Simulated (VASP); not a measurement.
# Ge (Fd-3m) in VASP: a series of runs

Runs on Ge. Level: r2SCAN. Tasks: single point.

Program: VASP 6.6.1. These are calculated values, not measurements. Logs are shortened: lines on timing, memory, paths and dates and some standing lists are left out, and cuts for length are marked.

### 1 The cell of the first run

Symmetry: Fd-3m, No. 227, cubic system. The conventional cell has a = 5.435 Å, b = 5.435 Å, c = 5.435 Å, α = 90.00°, β = 90.00°, γ = 90.00°. Within 3.1 Å of Ge (site symmetry -43m) lie 4 Ge at 2.35 Å.

### 2 Single point, r2SCAN (20.07 Å³/atom)

POSCAR

```
Ge
1.0
    0.0000000000      2.7177076873      2.7177076873
    2.7177076873      0.0000000000      2.7177076873
    2.7177076873      2.7177076873      0.0000000000
Ge
2
Direct
    0.5000000000      0.5000000000      0.5000000000
    0.7500000000      0.7500000000      0.7500000000
```

INCAR.step1

```
ALGO = Normal ; EDIFF = 1E-5
ENCUT = 550 ; GGA = PE
GGA_COMPAT = F ; ISMEAR = -1
LASPH = T ; LCHARG = F
LREAL = F ; LWAVE = T
NBANDS = 21 ; NELM = 120
PREC = Accurate ; SIGMA = 0.05
```

INCAR.step2

```
ALGO = Normal ; EDIFF = 1E-6
ENCUT = 550 ; GGA_COMPAT = F
ISIF = 2 ; ISMEAR = -1
ISTART = 1 ; LASPH = T
LCHARG = F ; LMIXTAU = T
LREAL = F ; LWAVE = F
METAGGA = R2SCAN ; NBANDS = 21
NELM = 120 ; PREC = Accurate
SIGMA = 0.05
```

KPOINTS

```
k-points
0
Gamma
  9 9 9
```

Potentials or basis: VASP PAW PBE potentials, release 64 (Ge_d).

Started as:

```sh
> cat potpaw_PBE.64/Ge_d/POTCAR > POTCAR
> cp INCAR.step1 INCAR
> mpirun -np 1 vasp_std > vasp.out
> cp INCAR.step2 INCAR
> mpirun -np 1 vasp_std > vasp.out
```

OUTCAR:

```text
EDIFF = 1E-6
   ENCUT = 550
   ISIF = 2
   ISMEAR = -1
   ISTART = 1
   LASPH = T
   LREAL = F
   METAGGA = R2SCAN
   NELM = 120
   PREC = Accurate

 ion  position               nearest neighbor table
   1  0.500  0.500  0.500-   2 2.35   2 2.35   2 2.35   2 2.35
   2  0.750  0.750  0.750-   1 2.35   1 2.35   1 2.35   1 2.35

  LATTYP: Found a face centered cubic cell.
 ALAT       =     5.4354153746

  Lattice vectors:

 A1 = (   0.0000000000,   2.7177076873,   2.7177076873)
 A2 = (   2.7177076873,   0.0000000000,   2.7177076873)
 A3 = (   2.7177076873,   2.7177076873,   0.0000000000)

Analysis of symmetry for initial positions (statically):
=====================================================================
 Subroutine PRICEL returns:
 Original cell was already a primitive cell.

 Routine SETGRP: Setting up the symmetry group for a
 face centered cubic supercell.

 Subroutine GETGRP returns: Found 48 space group operations
 (whereof 24 operations were pure point group operations)
 out of a pool of 48 trial point group operations.

The static configuration has the point symmetry T_d .
 The point group associated with its full space group is O_h .

Analysis of symmetry for dynamics (positions and initial velocities):
=====================================================================
 Subroutine PRICEL returns:
 Original cell was already a primitive cell.

 Routine SETGRP: Setting up the symmetry group for a
 face centered cubic supercell.

 Subroutine GETGRP returns: Found 48 space group operations
 (whereof 24 operations were pure point group operations)
 out of a pool of 48 trial point group operations.

The dynamic configuration has the point symmetry T_d .
 The point group associated with its full space group is O_h .

 Subroutine INISYM returns: Found 48 space group operations
 (whereof 24 operations are pure point group operations),
 and found     1 'primitive' translations

----------------------------------------------------------------------------------------

                                     Primitive cell

  volume of cell :      40.1456

  direct lattice vectors                    reciprocal lattice vectors
     0.000000000  2.717707687  2.717707687    -0.183978580  0.183978580  0.183978580
     2.717707687  0.000000000  2.717707687     0.183978580 -0.183978580  0.183978580
     2.717707687  2.717707687  0.000000000     0.183978580  0.183978580 -0.183978580

[... 72 lines left out ...]
   NGXF,Y,Z  is equivalent  to a cutoff of  25.95, 25.95, 25.95 a.u.
 SYSTEM =  unknown system
   PREC   = accura    normal or accurate (medium, high low for compatibility)
   ISTART =      1    job   : 0-new  1-cont  2-samecut
   ICHARG =      0    charge: 1-file 2-atom 10-const
   ISPIN  =      1    spin polarized calculation?
   LNONCOLLINEAR =      F non collinear calculations
   LSORBIT =      F    spin-orbit coupling
   LASPH  =      T    aspherical Exc in radial PAW
   ENCUT  =  550.0 eV  40.42 Ry    6.36 a.u.   7.35  7.35  7.35*2*pi/ulx,y,z
   NELM   =    120;   NELMIN=  2; NELMDL=  0     # of ELM steps
   EDIFF  = 0.1E-05   stopping-criterion for ELM
   LREAL  =      F    real-space projection
[... 7 lines left out ...]
   TEBEG  =    0.0;   TEEND  =   0.0 temperature during run
   PSTRESS=    0.0 pullay stress
   NELECT =      28.0000    total number of electrons
   NUPDOWN=      -1.0000    fix difference up-down
   EMIN   =  10.00;   EMAX   =-10.00  energy-range for DOS
   EFERMI =   0.00;   METHOD = LEGACY
   ISMEAR =    -1;   SIGMA  =   0.05  broadening in eV -4-tet -1-fermi 0-gaus
   EFERMI_NEDOS =   21; number of points for ismear=-14 and -15
   IALGO  =     38    algorithm
   IMIX   =      4    mixing-type and parameters
     AMIX     =   0.40;   BMIX     =  1.00
     AMIX_MAG =   1.60;   BMIX_MAG =  1.00
  volume/ion in A,a.u.               =      20.07       135.46
  Fermi-wavevector in a.u.,A,eV,Ry     =   1.451827  2.743555 28.678369  2.107801
  Thomas-Fermi vector in A             =   2.569279
   LORBIT       =      0    0 simple, 1 ext, 2 COOP (PROOUT), +10 PAW based schemes
   METAGGA = R2SCAN    functional components
   LHFCALC =     F    Hartree Fock is set to
   AEXX    =    0.0000 exact exchange contribution
   IVDW    =     0    specifies the selected vdW correction
   LEPSILON=     F    determine dielectric tensor
   LRPA    =     F    only Hartree local field effects (RPA)
 non-spin polarized calculation
  energy-cutoff  :      550.00
  volume of cell :       40.15
 maximum number of plane-waves:      1243
 NGX is ok and might be reduce to    30

 number of electron      27.9999988 magnetization

 Free energy of the ion-electron system (eV)
  ---------------------------------------------------
  ext. energy  EPLUGINS =         0.00000000
  ---------------------------------------------------
  free energy    TOTEN  =       -27.54491101 eV

  energy without entropy =      -27.54489212  energy(sigma->0) =      -27.54490157

 E-fermi :   6.3578     XC(G=0): -11.4631

 val. band max:        6.0685021818   @ k =   0.0000   0.0000   0.0000
 cond. band min:       6.6917363510   @ k =   0.4444   0.4444   0.0000
 fundamental gap:      0.6232341693
 Fermi energy:         6.3577857020

 k-point     1 :       0.0000    0.0000    0.0000
  band No.  band energies     occupation
      1     -19.6466      2.00000
      2     -19.6466      2.00000
      3     -19.6466      2.00000
      4     -19.5969      2.00000
      5     -19.5969      2.00000
      6     -19.3025      2.00000
[... 565 lines left out ...]
     20      20.0995      0.00000
     21      20.4711      0.00000

 [... further k-points ...]

------------------------ aborting loop because EDIFF is reached ----------------------------------------

  FORCE on cell =-STRESS in cart. coord.  units (eV):
  Direction    XX          YY          ZZ          XY          YZ          ZX
  --------------------------------------------------------------------------------------
  -------------------------------------------------------------------------------------
  Total        3.1792715      3.1792715      3.1792715      0.0000000      0.0000000     -0.0000000
  in kB      126.8819899    126.8819899    126.8819899      0.0000000      0.0000000     -0.0000000
  external PRESSURE =     126.8819899 kB  Pullay stress =       0.0000000 kB

 VOLUME and BASIS-vectors are now :
 -----------------------------------------------------------------------------
  energy-cutoff  :      550.00
  volume of cell :       40.15
      direct lattice vectors                 reciprocal lattice vectors
     0.000000000  2.717707687  2.717707687    -0.183978580  0.183978580  0.183978580
     2.717707687  0.000000000  2.717707687     0.183978580 -0.183978580  0.183978580
     2.717707687  2.717707687  0.000000000     0.183978580  0.183978580 -0.183978580

 POSITION                                       TOTAL-FORCE (eV/Angst)
 -----------------------------------------------------------------------------------
      2.71771      2.71771      2.71771         0.000000      0.000000      0.000000
      4.07656      4.07656      4.07656        -0.000000     -0.000000     -0.000000
 -----------------------------------------------------------------------------------
    total drift:                                0.000000     -0.000000     -0.000000

  FREE ENERGIE OF THE ION-ELECTRON SYSTEM (eV)
  ---------------------------------------------------
  free  energy   TOTEN  =       -27.5449110150 eV

  energy  without entropy=      -27.5448921212  energy(sigma->0) =      -27.54490157
```

OUTCAR.step1:

```text
EDIFF = 1E-5
   ENCUT = 550
   GGA = PE
   ISMEAR = -1
   LASPH = T
   LREAL = F
[... 797 lines left out ...]
 -----------------------------------------------------------------------------------
      2.71771      2.71771      2.71771        -0.000000     -0.000000     -0.000000
      4.07656      4.07656      4.07656         0.000000      0.000000      0.000000
 -----------------------------------------------------------------------------------
    total drift:                                0.000000     -0.000000     -0.000000

  FREE ENERGIE OF THE ION-ELECTRON SYSTEM (eV)
  ---------------------------------------------------
  free  energy   TOTEN  =        -8.7171637475 eV

  energy  without entropy=       -8.7170484346  energy(sigma->0) =       -8.71710609
```

OSZICAR.step1:

```text
N       E                     dE             d eps       ncg     rms          rms(c)
DAV:   1     0.192051676260E+03    0.19205E+03   -0.14922E+04  1664   0.393E+03
DAV:   2     0.176914376534E+02   -0.17436E+03   -0.16885E+03  1485   0.602E+02
DAV:   3    -0.804456217203E+01   -0.25736E+02   -0.25543E+02  1660   0.143E+02
DAV:   4    -0.883640206092E+01   -0.79184E+00   -0.79130E+00  1700   0.295E+01
DAV:   5    -0.884864172684E+01   -0.12240E-01   -0.12239E-01  1645   0.396E+00    0.378E+00
DAV:   6    -0.875989169132E+01    0.88750E-01   -0.29231E-02  1817   0.128E+00    0.223E+00
DAV:   7    -0.871527571470E+01    0.44616E-01   -0.65824E-02  1830   0.198E+00    0.155E-01
DAV:   8    -0.871698375651E+01   -0.17080E-02   -0.54291E-03  1565   0.659E-01    0.449E-02
DAV:   9    -0.871716268814E+01   -0.17893E-03   -0.22644E-04  1670   0.112E-01    0.147E-02
DAV:  10    -0.871716374752E+01   -0.10594E-05   -0.84077E-06  1302   0.396E-02
   1 F= -.87171637E+01 E0= -.87171061E+01  d E =-.115313E-03
```

Wall time 2 min (1 thread of Intel Xeon 8481C, shared host); peak memory 0.18 GiB.

Results:

| Quantity | Value |
| --- | --- |
| Free energy | -27.5449 eV |
| Pressure | 12.7 GPa |
| Band gap on the k mesh | 0.62 eV (least direct gap 1.61 eV) |

Caveat: the cell stands under pressure; the PAW data sets were made with another functional, which shifts forces and pressure a little; an odd mesh through Γ misses points on the zone boundary, where band edges can lie.

### 3 Single point, r2SCAN (21.90 Å³/atom)

This run uses another cell than the first one, of 21.90 Å³/atom.

POSCAR

```
Ge
1.0
    0.0000000000      2.7976857436      2.7976857436
    2.7976857436      0.0000000000      2.7976857436
    2.7976857436      2.7976857436      0.0000000000
Ge
2
Direct
    0.5000000000      0.5000000000      0.5000000000
    0.7500000000      0.7500000000      0.7500000000
```

INCAR.step1

```
SYSTEM = Ge
PREC     = Accurate       ! precision mode
ENCUT    = 550            ! plane-wave cutoff, eV
ISMEAR   = -1             ! smearing method
SIGMA    = 0.05           ! smearing width, eV
LREAL    = .False.        ! projectors in reciprocal space
LASPH    = .True.         ! aspherical terms in the spheres
NELM     = 120            ! most SCF steps
NBANDS   = 21             ! bands
GGA      = PE             ! functional
ALGO     = Normal         ! electronic algorithm
EDIFF    = 1E-5           ! SCF threshold, eV
LWAVE    = .True.         ! write WAVECAR
LCHARG   = .False.        ! write CHGCAR
GGA_COMPAT= .False.
```

INCAR.step2

```
SYSTEM = Ge
PREC     = Accurate       ! precision mode
ENCUT    = 550            ! plane-wave cutoff, eV
EDIFF    = 1E-6           ! SCF threshold, eV
ISMEAR   = -1             ! smearing method
SIGMA    = 0.05           ! smearing width, eV
LREAL    = .False.        ! projectors in reciprocal space
LASPH    = .True.         ! aspherical terms in the spheres
NELM     = 120            ! most SCF steps
ALGO     = Normal         ! electronic algorithm
ISIF     = 2              ! what is computed and relaxed
LWAVE    = .False.        ! write WAVECAR
LCHARG   = .False.        ! write CHGCAR
METAGGA  = R2SCAN         ! meta-GGA
LMIXTAU  = .True.       
NBANDS   = 21             ! bands
ISTART   = 1            
GGA_COMPAT= .False.
```

KPOINTS

```
regular mesh
0
Gamma
  9 9 9
  0 0 0
```

Potentials or basis: VASP PAW PBE potentials, release 64 (Ge_d).

Started as:

```sh
> cat potpaw_PBE.64/Ge_d/POTCAR > POTCAR
> cp INCAR.step1 INCAR
> mpirun -np 1 vasp_std > vasp.out
> cp INCAR.step2 INCAR
> mpirun -np 1 vasp_std > vasp.out
```

Run time: 1.7 min. Hardware: 1 thread of Intel Xeon 8481C, shared host; peak memory 0.18 GiB.

Results (log left out):

| Quantity | Value |
| --- | --- |
| Free energy | -27.7208 eV |
| Pressure | 3.5 GPa |
| Band gap on the k mesh | 0.58 eV (least direct gap 0.73 eV) |

Levels at points of the mesh, in eV from the valence-band top:
```
           k point  band 10  band 11  band 12  band 13  band 14  band 15  band 16  band 17  band 18  band 19
(0.00, 0.00, 0.00)   -25.24   -13.57     0.00     0.00     0.00     0.73     2.72     2.72     2.72     7.16
```

Caveat: the cell stands under pressure; the PAW data sets were made with another functional, which shifts forces and pressure a little; an odd mesh through Γ misses points on the zone boundary, where band edges can lie.
